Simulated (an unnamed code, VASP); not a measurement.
# One calculation of SiO2, two programs

```xyz
9
Lattice="5.0605 0.0000 0.0000 -2.5303 4.3825 0.0000 0.0000 0.0000 5.5488" Properties=species:S:1:pos:R:3 pbc="T T T"
Si    1.2651    2.1913    1.8496
Si   -1.2651    2.1913    3.6992
Si    2.5303    0.0000    0.0000
O    -0.9500    3.4702    4.6240
O     1.5802    0.9123    0.9248
O     0.0000    1.8247    2.7744
O     3.4803    0.9123    4.6240
O     0.9500    3.4702    0.9248
O     2.5303    2.5579    2.7744
```

Alike in both runs: task relaxation of cell and atoms; functional r2SCAN; k mesh 6 × 6 × 4; occupations gaussian, width 0.02 eV; no spin polarisation.

|  | VASP | unnamed code |
| --- | --- | --- |
| version | VASP 6.6.1 | unnamed code |
| potentials or method | VASP PAW PBE potentials, release 64 (Si, O) | scalar-relativistic, plane waves, PAW |
| plane-wave cutoff (eV) | 660 | 500 |
| valence electrons in the cell | 48 | 48 |

|  | VASP | unnamed code | unnamed code less VASP |
| --- | --- | --- | --- |
| gap on the k mesh at the Fermi level, each at its own relaxed structure (eV) | 6.30 | 6.30 | -0.004 |
| relaxed volume (Å³/atom) | 13.64 | 13.65 | +0.001 |
| relaxed length of the cell vector where the two differ most in proportion (Å) | 5.543 | 5.542 | -0.0015 |

VASP's potentials were made for PBE, not for r2SCAN.

Cost of the runs:

- unnamed code: 39 s of wall time on 2 threads of an Arm Neoverse V1, started by `dft run input.yaml --threads 2 --pin off --max-ram 5120MiB --backend cpu --events-out ev --progress --plain --runs-dir out`.

Each time is that of a single run on a shared host, so it is rough. The unnamed code's time covers its whole relaxation, of 4 steps. The unnamed code was a development build.
